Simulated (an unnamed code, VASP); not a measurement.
HfSi2B2: VASP beside the unnamed code

The input INCAR:

```
SYSTEM = HfSi2B2
PREC = Accurate ; ENCUT = 600
EDIFF = 1E-7 ; ISMEAR = 0
SIGMA = 0.1 ; LREAL = .FALSE.
LASPH = .TRUE. ; NELM = 80
ALGO = Normal ; ISIF = 3
LWAVE = .FALSE. ; LCHARG = .FALSE.
GGA = PE ; IBRION = 2
NSW = 90 ; EDIFFG = -0.04
```

The input KPOINTS:

```
Automatic mesh
0
G
  6 6 4
  0 0 0
```

POSCAR

```
HfSi2B2
1.0
    4.7744251500      0.0000000000      0.0000000000
   -2.3872125700      4.1347734700      0.0000000000
    0.0000000000      0.0000000000      3.9221691500
Hf Si B
1 2 2
Direct
    0.0000000000      0.0000000000      0.0000000000
    0.6666666700      0.3333333300      0.0000000000
    0.6666666700      0.3333333300      0.5000000000
    0.3333333300      0.6666666700      0.2687913800
    0.3333333300      0.6666666700      0.7312086200
```

Input for the unnamed code:

```yaml
crystal:
  lattice:
    - [4.77442515, 0.0, 0.0]
    - [-2.38721257, 4.13477347, 0.0]
    - [0.0, 0.0, 3.92216915]
  atoms:
    - { symbol: Hf, position: [0.0, 0.0, 0.0] }
    - { symbol: Si, position: [0.66666667, 0.33333333, 0.0] }
    - { symbol: Si, position: [0.66666667, 0.33333333, 0.5] }
    - { symbol: B, position: [0.33333333, 0.66666667, 0.26879138] }
    - { symbol: B, position: [0.33333333, 0.66666667, 0.73120862] }
basis:
  ecutwfc: 420
kpoints:
  mp_grid: { grid: [6, 6, 4] }
hamiltonian:
  xc: pbe
scf:
  occupations: { method: gaussian, width: 0.1 }
  lower_state_search: "off"
output:
  forces: true
  stress: true
  eigenvalues: true
relax:
  adjacent_minimum: "off"
  f_tol: 0.04
  max_steps: 70
  cell: { stress_tol: 0.4 }
```

Alike in both runs: task relaxation of cell and atoms; functional PBE; k mesh 6 × 6 × 4; occupations gaussian, width 0.1 eV; no spin polarisation.

|  | VASP | unnamed code |
| --- | --- | --- |
| version | VASP 6.6.1 | unnamed code |
| potentials or method | VASP PAW PBE potentials, release 64 (Hf_pv, Si, B) | scalar-relativistic, plane waves, PAW |
| plane-wave cutoff (eV) | 600 | 420 |
| valence electrons in the cell | 24 | 40 |

|  | VASP | unnamed code | unnamed code less VASP |
| --- | --- | --- | --- |
| gap on the k mesh at the Fermi level, each at its own relaxed structure (eV) | none | none | - |
| relaxed volume (Å³/atom) | 15.03 | 15.05 | +0.017 |
| relaxed length of the cell vector where the two differ most in proportion (Å) | 4.648 | 4.651 | +0.0032 |

A gap of «none» marks a metal or a gap that the smearing closes. VASP's potentials hold 24 valence electrons a cell and the unnamed code's 40, so a difference there can come from the potentials and not from the codes.

The k mesh is coarse, so the values compare programs but aren't converged. Spin-orbit coupling is off throughout.

Time and hardware:

- unnamed code: 43 s of wall time on 1 thread of an Intel Xeon Platinum 8488C (Sapphire Rapids), started by `dft run input.yaml --threads 1 --pin off --max-ram 2560MiB --backend cpu --events-out ev --progress --plain --runs-dir out`.

Each run was timed once on a host shared with other jobs, which can slow it. The unnamed code's time covers its whole relaxation, of 11 steps. The unnamed code was a development build.
